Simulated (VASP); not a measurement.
# AlAs (I-4m2) in VASP: a series of runs, part 2 of 2

VASP 6.6.1.

## 6. Single point, PBEsol (strain +0.025 along x and y, +0.050 along z)

File INCAR:

```
SYSTEM = AlAs
PREC = Accurate ; ENCUT = 500
EDIFF = 1E-6 ; ISMEAR = 0
SIGMA = 0.05 ; LREAL = .FALSE.
LASPH = .TRUE. ; NELM = 120
ALGO = Normal ; ISIF = 2
LWAVE = .FALSE. ; LCHARG = .FALSE.
GGA = PS ; NBANDS = 11
GGA_COMPAT = .FALSE.
```

File KPOINTS:

```
regular mesh
0
G
  8 8 8
  0 0 0
```

File POSCAR:

```
AlAs
1.0
    0.0000000000      2.9011600000      2.9719200000
    2.9011600000      0.0000000000      2.9719200000
    2.9011600000      2.9011600000      0.0000000000
Al As
1 1
Direct
    0.0000000000      0.0000000000      0.0000000000
    0.7500000000      0.7500000000      0.7500000000
```

Potentials or basis: VASP PAW PBE potentials, release 64 (Al, As).

Run with:

```
> cat potpaw_PBE.64/Al/POTCAR potpaw_PBE.64/As/POTCAR > POTCAR
> mpirun -np 1 vasp_std > vasp.out
```

OUTCAR:

```text
SYSTEM = AlAs
   PREC = Accurate
   ENCUT = 500
   EDIFF = 1E-6
   ISMEAR = 0
   LREAL = .FALSE.
   LASPH = .TRUE.
   NELM = 120
   ISIF = 2
   GGA = PS

 ion  position               nearest neighbor table
   1  0.000  0.000  0.000-   2 2.53   2 2.53   2 2.53   2 2.53
   2  0.750  0.750  0.750-   1 2.53   1 2.53   1 2.53   1 2.53

  LATTYP: Found a body centered tetragonal cell.
 ALAT       =     4.1028598186
 C/A-ratio  =     1.4487065761

  Lattice vectors:

 A1 = (  -2.9011600000,   0.0000000000,   2.9719200000)
 A2 = (   2.9011600000,   0.0000000000,   2.9719200000)
 A3 = (   0.0000000000,   2.9011600000,  -2.9719200000)

Analysis of symmetry for initial positions (statically):
=====================================================================
 Subroutine PRICEL returns:
 Original cell was already a primitive cell.

 Routine SETGRP: Setting up the symmetry group for a
 body centered tetragonal supercell.

 Subroutine GETGRP returns: Found  8 space group operations
 (whereof  8 operations were pure point group operations)
 out of a pool of 16 trial point group operations.

The static configuration has the point symmetry D_2d.

Analysis of symmetry for dynamics (positions and initial velocities):
=====================================================================
 Subroutine PRICEL returns:
 Original cell was already a primitive cell.

 Routine SETGRP: Setting up the symmetry group for a
 body centered tetragonal supercell.

 Subroutine GETGRP returns: Found  8 space group operations
 (whereof  8 operations were pure point group operations)
 out of a pool of 16 trial point group operations.

The dynamic configuration has the point symmetry D_2d.

 Subroutine INISYM returns: Found  8 space group operations
 (whereof  8 operations are pure point group operations),
 and found     1 'primitive' translations

[... 116 lines left out ...]
  Fermi-wavevector in a.u.,A,eV,Ry     =   0.888590  1.679191 10.743050  0.789592
  Thomas-Fermi vector in A             =   2.010039
   LORBIT       =      0    0 simple, 1 ext, 2 COOP (PROOUT), +10 PAW based schemes
   GGA     = PS    functional components
   LHFCALC =     F    Hartree Fock is set to
   AEXX    =    0.0000 exact exchange contribution
   IVDW    =     0    specifies the selected vdW correction
   LEPSILON=     F    determine dielectric tensor
   LRPA    =     F    only Hartree local field effects (RPA)
 non-spin polarized calculation
 Gauss-broadening in eV      SIGMA  =   0.05
  energy-cutoff  :      500.00
  volume of cell :       50.03
 maximum number of plane-waves:      1287
   NGX = 15   NGY = 15   NGZ = 15

 number of electron       8.0000001 magnetization

 Free energy of the ion-electron system (eV)
  ---------------------------------------------------
  ext. energy  EPLUGINS =         0.00000000
  ---------------------------------------------------
  free energy    TOTEN  =        -9.98817250 eV

  energy without entropy =       -9.98817250  energy(sigma->0) =       -9.98817250

 E-fermi :   3.2784     XC(G=0):  -8.8235

 val. band max:        3.0467182784   @ k =   0.0000   0.0000   0.0000
 cond. band min:       4.2407843636   @ k =   0.0000   0.0000   0.0000
 fundamental gap:      1.1940660852
 Fermi energy:         3.2784119298

 k-point     1 :       0.0000    0.0000    0.0000
  band No.  band energies     occupation
      1      -8.3591      2.00000
      2       2.9304      2.00000
      3       3.0467      2.00000
      4       3.0467      2.00000
      5       4.2408      0.00000
      6       7.0939      0.00000
      7       7.0939      0.00000
      8       7.1356      0.00000
      9      11.2005      0.00000
     10      11.5897      0.00000
     11      12.0107      0.00000
[... 309 lines left out ...]
 k-point    24 :       0.3750    0.0000    0.1250
  band No.  band energies     occupation
      1      -7.4361      2.00000
      2      -1.2122      2.00000
      3       1.7868      2.00000
      4       1.9797      2.00000
      5       5.6795      0.00000
      6       7.3252      0.00000
      7       8.3907      0.00000
      8       8.8686      0.00000
      9      11.6353      0.00000
     10      12.8220      0.00000
     11      13.0693      0.00000

 [... further k-points ...]
[... 5 lines left out ...]
  --------------------------------------------------------------------------------------
  -------------------------------------------------------------------------------------
  Total       -1.4892317     -1.4892317     -1.9190962      0.0000000     -0.0000000     -0.0000000
  in kB      -47.6938508    -47.6938508    -61.4606092      0.0000000     -0.0000000     -0.0000000
  external PRESSURE =     -52.2827703 kB  Pullay stress =       0.0000000 kB

 VOLUME and BASIS-vectors are now :
 -----------------------------------------------------------------------------
  energy-cutoff  :      500.00
  volume of cell :       50.03
      direct lattice vectors                 reciprocal lattice vectors
     0.000000000  2.901160000  2.971920000    -0.172344855  0.172344855  0.168241406
     2.901160000  0.000000000  2.971920000     0.172344855 -0.172344855  0.168241406
     2.901160000  2.901160000  0.000000000     0.172344855  0.172344855 -0.168241406

 POSITION                                       TOTAL-FORCE (eV/Angst)
 -----------------------------------------------------------------------------------
      0.00000      0.00000      0.00000         0.000000      0.000000      0.000000
      4.35174      4.35174      4.45788        -0.000000     -0.000000     -0.000000
 -----------------------------------------------------------------------------------
    total drift:                               -0.000000     -0.000000     -0.000000

  FREE ENERGIE OF THE ION-ELECTRON SYSTEM (eV)
  ---------------------------------------------------
  free  energy   TOTEN  =        -9.9881724987 eV

  energy  without entropy=       -9.9881724987  energy(sigma->0) =       -9.98817250
```

stdout:

```text
POSCAR found type information on POSCAR AlAs
 POSCAR found :  2 types and       2 ions
 scaLAPACK will be used
 -----------------------------------------------------------------------------
|                                                                             |
|                                                                             |
|     You enforced a specific xc type in the INCAR file but a different       |
|     I HOPE YOU KNOW WHAT YOU ARE DOING!                                     |
|                                                                             |
 -----------------------------------------------------------------------------

 LDA part: xc-table for (Slater+PW92), standard interpolation
 POSCAR, INCAR and KPOINTS ok, starting setup
 FFT: planning ... GRIDC
 FFT: planning ... GRID_SOFT
 FFT: planning ... GRID
 WAVECAR not read
 entering main loop
```

It took 15 s on 1 thread of AMD EPYC 9R45 (Zen 5), shared host; peak memory 0.15 GiB.

What came out:

* Free energy: -9.9882 eV
* Pressure: -5.2 GPa
* Band gap on the k mesh: 1.19 eV, direct

Stress tensor (GPa, compression positive):
```
-4.77  0.00  0.00
 0.00 -4.77  0.00
 0.00  0.00 -6.15
```

Levels at points of the mesh, in eV from the valence-band top:
```csv
k point,band 1,band 2,band 3,band 4,band 5,band 6,band 7,band 8
"(0.00, 0.00, 0.00)",-11.41,-0.12,0.00,0.00,1.19,4.05,4.05,4.09
"(0.50, 0.00, 0.00)",-10.20,-5.23,-0.89,-0.71,1.68,4.44,4.60,7.34
"(0.50, 0.50, 0.00)",-9.78,-5.25,-1.91,-1.91,1.51,2.30,9.51,9.51
"(0.50, 0.00, 0.50)",-9.71,-5.11,-2.06,-2.06,1.40,2.09,9.29,9.64
```

Caveat: the cell differs from its parent crystal (strain +0.025 along x and y, +0.050 along z); the PAW data sets were made with another functional, which shifts forces and pressure a little. A k mesh can miss the band edges.

## 7. Overview

| cell | gap on the mesh (eV) | pressure (GPa) |
| --- | --- | --- |
| a = 3.953, b = 3.953, c = 3.903 Å, angles 60.4, 60.4, 59.2°, 2 atoms | 1.14 | 5.1 |
| a = 3.953, b = 3.953, c = 4.003 Å, angles 59.6, 59.6, 60.8°, 2 atoms | 1.11 | 2.8 |
| a = 4.004, b = 4.004, c = 3.903 Å, angles 60.8, 60.8, 58.3°, 2 atoms | 1.10 | 2.8 |
| a = 4.053, b = 4.053, c = 4.003 Å, angles 60.4, 60.4, 59.2°, 2 atoms | 1.28 | -1.0 |
| a = 4.153, b = 4.153, c = 4.103 Å, angles 60.4, 60.4, 59.2°, 2 atoms | 1.19 | -5.2 |

Alike in all rows: task single point; level PBEsol; potentials or basis VASP PAW PBE potentials, release 64 (Al, As); no spin polarisation; k mesh 8 × 8 × 8; cutoff (eV) 500; smearing gaussian 0.05 eV.

Caveats: the PAW data sets were made with another functional, which shifts forces and pressure a little.

Total energies depend on the potentials used, so only differences within one code and one set of settings carry meaning.
